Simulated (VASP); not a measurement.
BF, 4 atoms in the cell. It takes space group Cmcm (No. 63, orthorhombic). Conventional cell: a = 2.772 Å, b = 12.712 Å, c = 2.872 Å, α = 90.00°, β = 90.00°, γ = 90.00°. B (site symmetry m2m) has 1 F at 1.32 Å and 2 B at 1.74 Å within 1.8 Å. Within 1.8 Å of F (site symmetry m2m) lie 1 B at 1.32 Å. The cell was generated, and may not be a known phase.

- Program: VASP 6.6.1
- Task: single point
- Functional: PBE
- Potentials or basis: VASP PAW PBE potentials, release 64 (B, F)
- Cutoff: 600 eV
- k mesh: 6 × 6 × 6
- Occupations: gaussian, width 0.1 eV
- Spin: no spin polarisation
- Dipole correction: no
- Further INCAR settings: ALGO = Normal; EDIFF = 1e-06; NBANDS = 18

Potentials or basis: VASP PAW PBE potentials, release 64 (B, F).

Command:

```bash
$ cat potpaw_PBE.64/B/POTCAR potpaw_PBE.64/F/POTCAR > POTCAR
$ mpirun -np 1 vasp_std > vasp.out
```

Hardware: 1 thread of Intel Xeon 8481C, with other jobs on the host.

Problem. How long does it take, and how much memory?

Solution. It took 2.1 min on 1 thread of Intel Xeon 8481C (shared host), peak memory 0.26 GiB. Counts: scf iterations 13, k points 52.
